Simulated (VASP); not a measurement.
Al3Cl: single point with PBE

Crystal: Al3Cl.

```xyz
8
Lattice="3.1437 0.0000 0.0000 -1.5719 2.7226 0.0000 0.0000 0.0000 18.2962" Properties=species:S:1:pos:R:3 pbc="T T T"
Al    0.0000    1.8150   12.8995
Al    0.0000    0.0000   14.9829
Al    1.5719    0.9075   17.1891
Al    1.5719    0.9075    5.3967
Al    0.0000    0.0000    3.3132
Al    0.0000    1.8150    1.1071
Cl    1.5719    0.9075   11.2027
Cl    0.0000    1.8150    7.0935
```

```json
{
 "Program": "VASP 6.6.1",
 "Task": "single point",
 "Functional": "PBE",
 "Potentials or basis": "VASP PAW PBE potentials, release 64 (Al, Cl)",
 "Cutoff": "500 eV",
 "k mesh": "6 × 6 × 1",
 "Occupations": "gaussian, width 0.2 eV",
 "Spin": "no spin polarisation"
}
```

- Pressure: 0.0 GPa
- Largest force: 0.029 eV/Å
- Band gap on the k mesh: zero (bands 16 and 17 overlap by 4.96 eV)

Forces on the atoms (eV/Å):
```
Al   0.000  0.000 -0.011
Al   0.000  0.000 -0.003
Al   0.000  0.000  0.004
Al   0.000  0.000  0.011
Al   0.000  0.000  0.003
Al   0.000  0.000 -0.004
Cl   0.000  0.000  0.029
Cl   0.000  0.000 -0.029
```

Stress tensor (GPa, compression positive):
```
-0.06  0.00  0.00
 0.00 -0.06  0.00
 0.00  0.00  0.02
```

Levels at points of the mesh, in eV from the Fermi level:
```tsv
k point	band 13	band 14	band 15	band 16	band 17	band 18	band 19	band 20
(0.00, 0.00, 0.00)	-3.21	-1.48	0.29	2.77	3.96	5.23	5.33	6.96
(0.50, 0.00, 0.00)	-3.60	-3.51	-2.39	-1.62	-0.50	-0.14	1.60	1.85
```

It took 32 s on 1 thread of Intel Xeon 8481C, on a shared host, peak memory 0.26 GiB.

Caveat: the k points lie up to 0.38 Å⁻¹ apart, too coarse for converged energies and pressures of a metal; this functional lacks dispersion, which binds layers or chains, so the pressure and a relaxed spacing across them are unreliable.
